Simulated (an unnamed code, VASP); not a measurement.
**Ti in VASP and in the unnamed code**

INCAR

```
SYSTEM = Ti
PREC = Accurate
ENCUT = 400
EDIFF = 1E-8
ISMEAR = -1
SIGMA = 0.05
LREAL = .FALSE.
LASPH = .TRUE.
NELM = 120
ALGO = Normal
ISIF = 2
LWAVE = .FALSE.
LCHARG = .FALSE.
GGA = PS
LEFG = .TRUE.
NBANDS = 19
GGA_COMPAT = .FALSE.
```

Contents of KPOINTS:

```
regular mesh
0
G
  9 9 9
  0 0 0
```

POSCAR

```
Ti
1.0
    0.0000000000      2.7912246522      2.7912246522
    2.7912246522      0.0000000000      2.7912246522
    2.7912246522      2.7912246522      0.0000000000
Ti
2
Direct
   -0.0875000000     -0.1375000000     -0.1375000000
    0.0875000000      0.1375000000      0.1375000000
```

Input for the unnamed code:

```yaml
crystal:
  lattice:
    - [0.0, 2.7912246522, 2.7912246522]
    - [2.7912246522, 0.0, 2.7912246522]
    - [2.7912246522, 2.7912246522, 0.0]
  atoms:
    - { symbol: Ti, position: [-0.0875, -0.1375, -0.1375] }
    - { symbol: Ti, position: [0.0875, 0.1375, 0.1375] }
kpoints:
  mp_grid: { grid: [9, 9, 9] }
scf:
  occupations: { method: fermi_dirac, width: 0.05 }
hamiltonian:
  xc: pbesol
  pseudopotentials: { kind: all_electron, datasets: crystal }
output:
  forces: true
  stress: true
  eigenvalues: true
  efg: { contact_densities: true }
```

Change from the starting cell: shortest bond scaled by 1.1, crystal datasets.

Alike in both runs: task electric field gradients; functional PBEsol; k mesh 9 × 9 × 9; occupations fermi-dirac, width 0.05 eV; no spin polarisation.

|  | VASP | unnamed code |
| --- | --- | --- |
| version | VASP 6.6.1 | unnamed code |
| potentials or method | VASP PAW PBE potentials, release 64 (Ti_sv), cutoff 400 eV | all-electron PAW with datasets made for the crystal, scalar-relativistic |

VASP gave:

* pressure (GPa): -2.0
* traceless stress, the component that is largest in VASP (GPa): 3.61
* rms of the force components (eV/Å): 0.573
* size of Vzz on the site where it differs most (V/Å²): 29.1

Task: Which values does the unnamed code return?

Result: Pressure (GPa): -1.4; traceless stress, the component that is largest in VASP (GPa): 3.55; rms of the force components (eV/Å): 0.582; size of Vzz on the site where it differs most (V/Å²): 28.3.

VASP's potentials were made for PBE, not for PBEsol. Atom by atom the forces differ by 0.009 eV/Å (rms over components). The unnamed code ran all-electron here, and VASP with PAW potentials.

Run times:

- unnamed code: 14 s of wall time on 1 thread of an Arm Neoverse V2, started by `dft run input.yaml --threads 1 --pin off --max-ram 2048MiB --backend cpu --events-out ev --progress --plain --runs-dir out`.

Each time is that of a single run on a host shared with other jobs, which can slow it. A time includes anything else that the run computed. The unnamed code was a development build.
